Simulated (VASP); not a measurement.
Wanted: the native input for a VASP 6.6.1 run.

| Property | Result |
| --- | --- |
| Task | single point |
| Functional | PBEsol |
| Potentials or basis | VASP PAW PBE potentials, release 64 (Pb_d, Te) |
| Cutoff | 400 eV |
| k mesh | 6 × 6 × 1 |
| Occupations | fermi-dirac, width 0.02 eV |
| Spin | no spin polarisation |
| Dipole correction | yes |
| Further INCAR settings | ALGO = Normal; EDIFF = 1e-06; NBANDS = 17; NELMDL = -8 |

The structure of TePb lies in POSCAR:

```
TePb
1.0
    4.2226964799      0.0000000000      0.0000000000
   -2.1113482399      3.6569624241      0.0000000000
    0.0000000000      0.0000000000     27.1581898913
Pb Te
1 1
Direct
    0.3333333333      0.6666666667      0.2707292630
    0.6666666667      0.3333333333      0.3331401431
```

These files were run (other wordings do the same):

INCAR

```
PREC = Accurate ; ENCUT = 400
EDIFF = 1E-6 ; ISMEAR = -1
SIGMA = 0.02 ; LREAL = False
LASPH = True ; NELM = 120
ALGO = Normal ; ISIF = 2
LWAVE = False ; LCHARG = True
LDIPOL = True ; IDIPOL = 3
DIPOL = 0.5 0.5 0.302 ; GGA = PS
LELF = True ; LVHAR = True
LVACPOTAV = True ; NBANDS = 17
GGA_COMPAT = False ; NELMDL = -8
```

KPOINTS

```
regular mesh
0
Gamma
  6 6 1
```

Potentials or basis: VASP PAW PBE potentials, release 64 (Pb_d, Te).

Launch:

```sh
$ cat potpaw_PBE.64/Pb_d/POTCAR potpaw_PBE.64/Te/POTCAR > POTCAR
$ mpirun -np 1 vasp_std > vasp.out
```

It gave:

The largest force is 0.023 eV/Å and the band gap on the k mesh is 1.66 eV.

Caveat: the PAW data sets were made with another functional, which shifts forces and pressure a little; spin-orbit coupling is left out, which moves the levels of the heavy elements.

Wall time 54 s on 1 thread of Intel Xeon 8481C, on a shared host, peak memory 0.35 GiB.
